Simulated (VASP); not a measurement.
# Cr (Im-3m) in VASP: notebook

Runs on Cr. Level: PBE. Tasks: single point.

All numbers are computed with VASP 6.6.1; they aren't measurements. Logs are shortened: lines on timing, memory, paths and dates and some standing lists are left out, and cuts for length are marked.

## 1. The cell of the first run

It takes space group Im-3m (No. 229, cubic). The conventional cell has a = 2.940 Å, b = 2.940 Å, c = 2.940 Å, α = 90.00°, β = 90.00°, γ = 90.00°. Cr (site symmetry m-3m) has 14 Cr at 2.55 to 2.94 Å within 3.4 Å.

## 2. Single point, PBE, collinear spin, ferromagnetic start (W replaced by Cr, lengths x 0.915, strained)

Input file INCAR:

```
SYSTEM = Cr
  PREC = Accurate
  ENCUT = 520
  EDIFF = 1E-7
  ISMEAR = 0
  SIGMA = 0.1
  LREAL = .False.
  LASPH = .True.
  NELM = 150
  ALGO = Normal
  ISIF = 2
  LWAVE = .False.
  LCHARG = .True.
  ISPIN = 2
  MAGMOM = 3
  LORBIT = 11
  LMAXMIX = 4
  GGA = PE
  LELF = .True.
  LVHAR = .True.
  NBANDS = 16
```

Input file KPOINTS:

```
Automatic mesh
0
Gamma
  8 8 8
  0 0 0
```

Input file POSCAR:

```
Cr
1.0
   -1.4702202910      1.4702202910      1.4702202910
    1.4702202910     -1.4702202910      1.4702202910
    1.4702202910      1.4702202910     -1.4702202910
Cr
1
Direct
    0.0000000000      0.0000000000      0.0000000000
```

Potentials or basis: VASP PAW PBE potentials, release 64 (Cr_pv).

Launch:

```sh
> cat potpaw_PBE.64/Cr_pv/POTCAR > POTCAR
> mpirun -np 1 vasp_std > vasp.out
```

OUTCAR:

```text
SYSTEM = Cr
   PREC = Accurate
   ENCUT = 520
   EDIFF = 1E-7
   ISMEAR = 0
   LREAL = .False.
   LASPH = .True.
   NELM = 150
   ISIF = 2
   ISPIN = 2
   LORBIT = 11
   GGA = PE

 ion  position               nearest neighbor table
   1  0.000  0.000  0.000-

  LATTYP: Found a body centered cubic cell.
 ALAT       =     2.9404405820

  Lattice vectors:

 A1 = (  -1.4702202910,   1.4702202910,   1.4702202910)
 A2 = (   1.4702202910,  -1.4702202910,   1.4702202910)
 A3 = (   1.4702202910,   1.4702202910,  -1.4702202910)

Analysis of symmetry for initial positions (statically):
=====================================================================
 Subroutine PRICEL returns:
 Original cell was already a primitive cell.

 Routine SETGRP: Setting up the symmetry group for a
 body centered cubic supercell.

 Subroutine GETGRP returns: Found 48 space group operations
 (whereof 48 operations were pure point group operations)
 out of a pool of 48 trial point group operations.

The static configuration has the point symmetry O_h .

Analysis of symmetry for dynamics (positions and initial velocities):
=====================================================================
 Subroutine PRICEL returns:
 Original cell was already a primitive cell.

 Routine SETGRP: Setting up the symmetry group for a
 body centered cubic supercell.

 Subroutine GETGRP returns: Found 48 space group operations
 (whereof 48 operations were pure point group operations)
 out of a pool of 48 trial point group operations.

The dynamic configuration has the point symmetry O_h .

Analysis of structural, dynamic, and magnetic symmetry:
=====================================================================
 Subroutine PRICEL returns:
 Original cell was already a primitive cell.

 Routine SETGRP: Setting up the symmetry group for a
 body centered cubic supercell.

 Subroutine GETGRP returns: Found 48 space group operations
 (whereof 48 operations were pure point group operations)
 out of a pool of 48 trial point group operations.

The overall configuration has the point symmetry O_h .

 Subroutine INISYM returns: Found 48 space group operations
 (whereof 48 operations are pure point group operations),
 and found     1 'primitive' translations

----------------------------------------------------------------------------------------

                                     Primitive cell

  volume of cell :      12.7118

  direct lattice vectors                    reciprocal lattice vectors
    -1.470220291  1.470220291  1.470220291     0.000000000  0.340085090  0.340085090
     1.470220291 -1.470220291  1.470220291     0.340085090  0.000000000  0.340085090
     1.470220291  1.470220291 -1.470220291     0.340085090  0.340085090  0.000000000

  length of vectors
     2.546496242  2.546496242  2.546496242     0.480952947  0.480952947  0.480952947

  position of ions in fractional coordinates (direct lattice)
     0.000000000  0.000000000  0.000000000

  ion indices of the primitive-cell ions
   primitive index   ion index
                 1           1

----------------------------------------------------------------------------------------

 KPOINTS: Automatic mesh

Automatic generation of k-mesh.
 Grid dimensions read from file:
 generate k-points for:    8    8    8

 Generating k-lattice:

  Cartesian coordinates                     Fractional coordinates (reciprocal lattice)
     0.000000000  0.042510636  0.042510636     0.125000000  0.000000000  0.000000000
     0.042510636  0.000000000  0.042510636     0.000000000  0.125000000  0.000000000
     0.042510636  0.042510636  0.000000000     0.000000000  0.000000000  0.125000000

  Length of vectors
     0.060119118  0.060119118  0.060119118

  Shift w.r.t. Gamma in fractional coordinates (k-lattice)
     0.000000000  0.000000000  0.000000000

 Subroutine IBZKPT returns following result:
 ===========================================

 Found     29 irreducible k-points:

 Following reciprocal coordinates:
            Coordinates               Weight
  0.000000  0.000000  0.000000      1.000000
  0.125000  0.000000  0.000000     12.000000
  0.250000  0.000000  0.000000     12.000000
  0.375000  0.000000  0.000000     12.000000
  0.500000  0.000000  0.000000      6.000000
  0.125000  0.125000  0.000000     24.000000
[... 16 lines left out ...]
 -0.250000  0.250000  0.250000      6.000000
 -0.375000  0.375000  0.250000     24.000000
 [... further k-points ...]
   k-points           NKPTS =     29   k-points in BZ     NKDIM =     29   number of bands    NBANDS=     16
   number of dos      NEDOS =    301   number of ions     NIONS =      1
   total plane-waves  NPLWV =   8000
   dimension x,y,z NGX =    20 NGY =   20 NGZ =   20
   dimension x,y,z NGXF=    40 NGYF=   40 NGZF=   40
   ions per type =               1
   NGX,Y,Z   is equivalent  to a cutoff of  13.06, 13.06, 13.06 a.u.
   NGXF,Y,Z  is equivalent  to a cutoff of  26.11, 26.11, 26.11 a.u.
 SYSTEM =  Cr
   PREC   = accura    normal or accurate (medium, high low for compatibility)
   ISTART =      0    job   : 0-new  1-cont  2-samecut
   ICHARG =      2    charge: 1-file 2-atom 10-const
   ISPIN  =      2    spin polarized calculation?
   LNONCOLLINEAR =      F non collinear calculations
   LSORBIT =      F    spin-orbit coupling
   LASPH  =      T    aspherical Exc in radial PAW
   ENCUT  =  520.0 eV  38.22 Ry    6.18 a.u.   4.73  4.73  4.73*2*pi/ulx,y,z
   NELM   =    150;   NELMIN=  2; NELMDL= -5     # of ELM steps
   EDIFF  = 0.1E-06   stopping-criterion for ELM
   LREAL  =      F    real-space projection
   EDIFFG = 0.1E-05   stopping-criterion for IOM
   NSW    =      0    number of steps for IOM
   IBRION =     -1    ionic relax: 0-MD 1-quasi-New 2-CG
   NFREE  =      0    steps in history (QN), initial steepest desc. (CG)
   ISIF   =      2    stress and relaxation
   ISYM   =      2    0-nonsym 1-usesym 2-fastsym
   POTIM  = 0.5000    time-step for ionic-motion
   TEBEG  =    0.0;   TEEND  =   0.0 temperature during run
   PSTRESS=    0.0 pullay stress
   NELECT =      12.0000    total number of electrons
   NUPDOWN=      -1.0000    fix difference up-down
   EMIN   =  10.00;   EMAX   =-10.00  energy-range for DOS
   EFERMI =   0.00;   METHOD = LEGACY
   ISMEAR =     0;   SIGMA  =   0.10  broadening in eV -4-tet -1-fermi 0-gaus
   EFERMI_NEDOS =   21; number of points for ismear=-14 and -15
   IALGO  =     38    algorithm
   IMIX   =      4    mixing-type and parameters
     AMIX     =   0.40;   BMIX     =  1.00
     AMIX_MAG =   1.60;   BMIX_MAG =  1.00
  volume/ion in A,a.u.               =      12.71        85.78
  Fermi-wavevector in a.u.,A,eV,Ry     =   1.605953  3.034811 35.090583  2.579085
  Thomas-Fermi vector in A             =   2.702218
   LORBIT       =     11    0 simple, 1 ext, 2 COOP (PROOUT), +10 PAW based schemes
   GGA     = PE    functional components
   LHFCALC =     F    Hartree Fock is set to
   AEXX    =    0.0000 exact exchange contribution
   IVDW    =     0    specifies the selected vdW correction
   LEPSILON=     F    determine dielectric tensor
   LRPA    =     F    only Hartree local field effects (RPA)
 spin polarized calculation
 Gauss-broadening in eV      SIGMA  =   0.10
  energy-cutoff  :      520.00
  volume of cell :       12.71
 maximum number of plane-waves:       370
   NGX =  9   NGY =  9   NGZ =  9

 number of electron      12.0000013 magnetization      -0.0003334

 number of electron      12.0000013 magnetization       0.0000031

 Free energy of the ion-electron system (eV)
  ---------------------------------------------------
  ext. energy  EPLUGINS =         0.00000000
  ---------------------------------------------------
  free energy    TOTEN  =        -9.43536798 eV

  energy without entropy =       -9.43499242  energy(sigma->0) =       -9.43518020

 E-fermi :   9.5049     XC(G=0): -13.1304

 val. band max:        9.3347747680   @ k =  -0.3750   0.5000   0.2500
 cond. band min:       9.6691200448   @ k =  -0.2500   0.2500   0.1250
 fundamental gap:      0.3343452768
 Fermi energy:         9.5049216077

 spin component 1

 k-point     1 :       0.0000    0.0000    0.0000
  band No.  band energies     occupation
      1     -33.2141      1.00000
      2     -33.2141      1.00000
      3     -33.2141      1.00000
      4       2.1641      1.00000
      5       8.8404      1.00000
      6       8.8404      1.00000
[... 8 lines left out ...]
     15      37.8314      0.00000
     16      41.5668      0.00000

 k-point     2 :       0.1250    0.0000    0.0000
  band No.  band energies     occupation
      1     -33.3158      1.00000
      2     -33.2462      1.00000
      3     -33.2146      1.00000
      4       2.7803      1.00000
      5       8.6236      1.00000
      6       8.7841      1.00000
[... 8 lines left out ...]
     15      37.5591      0.00000
     16      37.7882      0.00000
[... 387 lines left out ...]
      5       8.1183      1.00000
      6       9.2820      0.99919
[... 8 lines left out ...]
     15      41.0416      0.00000
     16      41.0416      0.00000

 k-point    24 :      -0.3750    0.3750    0.2500
  band No.  band energies     occupation
      1     -33.7117      1.00000
      2     -33.5234      1.00000
      3     -33.4602      1.00000
      4       6.5822      1.00000
      5       7.2897      1.00000
      6       9.2964      0.99841
[... 8 lines left out ...]
     15      39.4806      0.00000
     16      40.0695      0.00000

 [... further k-points ...]

 spin component 2

 k-point     1 :       0.0000    0.0000    0.0000
  band No.  band energies     occupation
      1     -33.2141      1.00000
      2     -33.2141      1.00000
      3     -33.2141      1.00000
      4       2.1641      1.00000
      5       8.8404      1.00000
      6       8.8404      1.00000
[... 8 lines left out ...]
     15      37.8314      0.00000
     16      41.5667      0.00000

 k-point     2 :       0.1250    0.0000    0.0000
  band No.  band energies     occupation
      1     -33.3158      1.00000
      2     -33.2462      1.00000
      3     -33.2146      1.00000
      4       2.7803      1.00000
      5       8.6236      1.00000
      6       8.7841      1.00000
[... 8 lines left out ...]
     15      37.5591      0.00000
     16      37.7882      0.00000
[... 387 lines left out ...]
      5       8.1183      1.00000
      6       9.2820      0.99919
[... 8 lines left out ...]
     15      41.0416      0.00000
     16      41.0416      0.00000

 k-point    24 :      -0.3750    0.3750    0.2500
  band No.  band energies     occupation
      1     -33.7117      1.00000
      2     -33.5234      1.00000
      3     -33.4602      1.00000
      4       6.5822      1.00000
      5       7.2896      1.00000
      6       9.2964      0.99840
[... 8 lines left out ...]
     15      39.4806      0.00000
     16      40.0694      0.00000

 [... further k-points ...]
[... 5 lines left out ...]
  --------------------------------------------------------------------------------------
  -------------------------------------------------------------------------------------
  Total       -1.6038362     -1.6038362     -1.6038362     -0.0000000      0.0000000      0.0000000
  in kB     -202.1451745   -202.1451745   -202.1451745     -0.0000000      0.0000000      0.0000000
  external PRESSURE =    -202.1451745 kB  Pullay stress =       0.0000000 kB

 VOLUME and BASIS-vectors are now :
 -----------------------------------------------------------------------------
  energy-cutoff  :      520.00
  volume of cell :       12.71
      direct lattice vectors                 reciprocal lattice vectors
    -1.470220291  1.470220291  1.470220291     0.000000000  0.340085090  0.340085090
     1.470220291 -1.470220291  1.470220291     0.340085090  0.000000000  0.340085090
     1.470220291  1.470220291 -1.470220291     0.340085090  0.340085090  0.000000000

 POSITION                                       TOTAL-FORCE (eV/Angst)
 -----------------------------------------------------------------------------------
      0.00000      0.00000      0.00000         0.000000      0.000000     -0.000000
 -----------------------------------------------------------------------------------
    total drift:                                0.000000     -0.000000      0.000000

  FREE ENERGIE OF THE ION-ELECTRON SYSTEM (eV)
  ---------------------------------------------------
  free  energy   TOTEN  =        -9.4353679836 eV

  energy  without entropy=       -9.4349924175  energy(sigma->0) =       -9.43518020

 total charge

# of ion       s       p       d       tot
------------------------------------------
    1        0.407   6.353   4.101  10.862

 magnetization (x)

# of ion       s       p       d       tot
------------------------------------------
    1       -0.000  -0.000   0.000   0.000
```

Wall time 7.9 s (1 thread of Intel Xeon 6975P-C (Granite Rapids), shared host); peak memory 0.13 GiB.

Results:

| Quantity | Value |
| --- | --- |
| Free energy | -9.4354 eV |
| Pressure | -20.2 GPa |
| Band gap on the k mesh | zero (filled and empty bands overlap) |
| Net moment | 0.00 μB per cell |
| Valence electrons inside the program's atomic spheres | Cr 10.86 |

Caveat: the k points lie up to 0.38 Å⁻¹ apart; the cell differs from its parent crystal (W replaced by Cr, lengths x 0.915, strained); the starting moments collapsed, and a magnetic state may lie lower.

## 3. Single point, PBE (W replaced by Cr, lengths x 0.915, strained)

Input file INCAR:

```
PREC     = Accurate       # precision mode
ENCUT    = 520            # plane-wave cutoff, eV
EDIFF    = 1E-7           # SCF threshold, eV
ISMEAR   = 0              # smearing method
SIGMA    = 0.1            # smearing width, eV
LREAL    = False          # projectors in reciprocal space
LASPH    = True           # aspherical terms in the spheres
NELM     = 100            # most SCF steps
ALGO     = Normal         # electronic algorithm
ISIF     = 2              # what is computed and relaxed
LWAVE    = False          # write WAVECAR
LCHARG   = True           # write CHGCAR
GGA      = PE             # functional
LELF     = True           # ELF
LVHAR    = True         
NBANDS   = 12             # bands
```

Input file KPOINTS:

```
Automatic mesh
0
Gamma
  20 20 20
```

POSCAR is that of step 2.

Potentials or basis: VASP PAW PBE potentials, release 64 (Cr_pv).

Launch:

```sh
> cat potpaw_PBE.64/Cr_pv/POTCAR > POTCAR
> mpirun -np 1 vasp_std > vasp.out
```

Wall time 17 s (1 thread of Intel Xeon 6975P-C (Granite Rapids), shared host); peak memory 0.15 GiB.

Results (log left out):

```
Free energy            : -9.4364 eV
Pressure               : -20.5 GPa
Band gap on the k mesh : zero (band 6 reaches 11.79 eV, above the bottom of band 7 at 8.86 eV)
```

Levels at points of the mesh, in eV from the Fermi level:
```csv
k point,band 3,band 4,band 5,band 6,band 7,band 8,band 9,band 10
"(0.00, 0.00, 0.00)",-42.86,-7.50,-0.81,-0.81,-0.81,1.01,1.01,7.05
"(0.50, 0.00, 0.00)",-42.86,-3.98,-2.16,0.91,0.99,1.29,2.46,7.04
"(0.50, 0.50, 0.50)",-43.32,-3.76,-3.76,2.12,2.12,2.12,7.04,9.78
```

Caveat: the cell differs from its parent crystal (W replaced by Cr, lengths x 0.915, strained); the run has no spin polarisation. Spin polarisation is off, so any magnetic state and its effect on volume and gap are missing.

[end of part 1 of 2]
